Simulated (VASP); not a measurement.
A run of VASP 6.6.1 is set up as follows.

Contents of POSCAR:

```
K2S
1.0
    0.0000000000      3.7027186978      3.7027186978
    3.7027186978      0.0000000000      3.7027186978
    3.7027186978      3.7027186978      0.0000000000
K S
2 1
Direct
    0.2500000000      0.2500000000      0.2500000000
    0.7500000000      0.7500000000      0.7500000000
    0.0000000000      0.0000000000      0.0000000000
```

Contents of INCAR.step1:

```
SYSTEM = K2S
  ALGO = Normal
  EDIFF = 1E-5
  ENCUT = 400
  GGA = PE
  GGA_COMPAT = .False.
  ISIF = 2
  ISMEAR = 0
  LASPH = .True.
  LREAL = .False.
  LWAVE = .True.
  NBANDS = 19
  NELM = 120
  PREC = Accurate
  SIGMA = 0.01
```

File INCAR.step2:

```
SYSTEM = K2S
  ALGO = Normal
  EDIFF = 1E-6
  ENCUT = 400
  GGA = PE
  GGA_COMPAT = .False.
  HFSCREEN = 0.2079
  ISIF = 2
  ISMEAR = 0
  ISTART = 1
  LASPH = .True.
  LCHARG = .True.
  LELF = .True.
  LHFCALC = .True.
  LREAL = .False.
  LVHAR = .True.
  LWAVE = .False.
  NBANDS = 19
  NELM = 120
  PREC = Accurate
  PRECFOCK = Normal
  SIGMA = 0.01
```

The input KPOINTS:

```
k-points
0
Gamma
  4 4 4
  0 0 0
```

Potentials or basis: VASP PAW PBE potentials, release 64 (K_sv, S).

The run is started by

```console
$ cat potpaw_PBE.64/K_sv/POTCAR potpaw_PBE.64/S/POTCAR > POTCAR
$ cp INCAR.step1 INCAR
$ mpirun -np 1 vasp_std > vasp.out
$ cp INCAR.step2 INCAR
$ mpirun -np 1 vasp_std > vasp.out
```

Q: Predict the pressure.

A: 0.2 GPa.

Q: What does it give for the band gap on the k mesh?

A: 3.31 eV (least direct gap 3.49 eV).

Caveat: the PAW data sets were made with another functional, which shifts forces and pressure a little. A k mesh can miss the band edges.

Run time: a run of the HSE06 single point behind this (3 atoms in its input) took 16 min of wall time on one MPI rank of AMD EPYC 7R13 (Zen 3). The host was shared with other jobs, which can slow a run.
